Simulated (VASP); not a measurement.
The system is InAu3.

```
CELL_PARAMETERS angstrom
3.16059 0.00000 0.00000
-1.58030 2.73715 0.00000
0.00000 0.00000 9.05757
ATOMIC_POSITIONS crystal
In 0.66667 0.33333 0.00000
Au 0.66667 0.33333 0.50000
Au 0.33333 0.66667 0.24840
Au 0.33333 0.66667 0.75160
```

| Item | Value |
| --- | --- |
| Program | VASP 6.6.1 |
| Task | relaxation of volume and atoms at fixed shape |
| Functional | LDA |
| Potentials or basis | VASP PAW LDA potentials, release 64 (In_d, Au) |
| Cutoff | 500 eV |
| k mesh | 8 × 8 × 3 |
| Occupations | methfessel-paxton, width 0.1 eV |
| Spin | no spin polarisation |

At the start: pressure -10.5 GPa; volume 19.59 Å³/atom.

Where does the relaxation end?

Over 8 steps the energy falls by 64.0 meV/atom and the volume is 17.88 Å³/atom (-8.7 %); space group P-6m2 (No. 187, to 0.1 Å) before and after.

The path:
| step | energy change (eV) | largest force (eV/Å) | pressure (GPa) | volume (Å³) |
| --- | --- | --- | --- | --- |
| 1 | 0.0000 | 0.2092 | -10.52 | 78.36 |
| 2 | 0.1174 | 0.0900 | 19.66 | 64.65 |
| 3 | -0.2544 | 0.1276 | -0.25 | 71.55 |
| 4 | -0.2545 | 0.1251 | 0.02 | 71.42 |
| 5 | -0.2544 | 0.1225 | 0.31 | 71.28 |
| 6 | -0.2554 | 0.0798 | -0.32 | 71.60 |
| 7 | -0.2555 | 0.0743 | -0.41 | 71.65 |
| 8 | -0.2562 | 0.0269 | -0.16 | 71.54 |

Final structure:
```yaml
crystal:
  lattice:
    - [3.06610, 0.00000, 0.00000]
    - [-1.53305, 2.65532, 0.00000]
    - [0.00000, 0.00000, 8.78679]
  atoms:
    - { symbol: In, position: [0.66667, 0.33333, 0.00000] }
    - { symbol: Au, position: [0.66667, 0.33333, 0.50000] }
    - { symbol: Au, position: [0.33333, 0.66667, 0.25020] }
    - { symbol: Au, position: [0.33333, 0.66667, 0.74980] }
```

Timing: the LDA cell relaxation behind this (4 atoms in its input) took 3.3 min on one MPI rank of Intel Xeon 8481C. Command: `mpirun -np 1 vasp_std > vasp.out`. The host was shared, so the time is rough.
